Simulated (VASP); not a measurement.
Set up this calculation in VASP 6.6.1, as the native input.

| Item | Value |
| --- | --- |
| Task | single point |
| Functional | LDA |
| Potentials or basis | VASP PAW LDA potentials, release 64 (Ti_sv, Si) |
| Cutoff | 500 eV |
| k mesh | 4 × 5 × 5 |
| Occupations | fermi-dirac, width 0.1 eV |
| Spin | no spin polarisation |
| Dipole correction | no |
| Further INCAR settings | ALGO = Normal; EDIFF = 1e-06; NBANDS = 15 |

The structure of TiSi lies in POSCAR:

```
TiSi
1.0
    3.7989490000      0.0000000000      0.0000000000
    0.0000000000      1.8066970000      2.1394810000
    0.0000000000     -1.8066970000      2.1394810000
Ti Si
1 1
Direct
    0.0060300744      0.0192958026      0.0318444339
    0.5036733157      0.5409278820      0.5532614130
```

These files were run (other wordings do the same):

INCAR

```
  PREC = Accurate
  ENCUT = 500
  EDIFF = 1E-6
  ISMEAR = -1
  SIGMA = 0.1
  LREAL = F
  LASPH = T
  NELM = 120
  ALGO = Normal
  ISIF = 2
  LWAVE = F
  LCHARG = F
  GGA = CA
  NBANDS = 15
  GGA_COMPAT = F
```

KPOINTS

```
regular mesh
0
Gamma
  4 5 5
```

Potentials or basis: VASP PAW LDA potentials, release 64 (Ti_sv, Si).

Launch:

```bash
$ cat potpaw_LDA.64/Ti_sv/POTCAR potpaw_LDA.64/Si/POTCAR > POTCAR
$ mpirun -np 1 vasp_std > vasp.out
```

It gave:

```yaml
Pressure: -7.4 GPa
Largest_force: 0.082 eV/Å
Band_gap_on_the_k_mesh: zero (bands 8 and 9 overlap by 1.14 eV)
```

Caveat: the k points lie up to 0.46 Å⁻¹ apart, too coarse for converged energies and pressures of a metal.

Wall time 14 s on 1 thread of Intel Xeon 8259CL (shared host), peak memory 0.13 GiB.
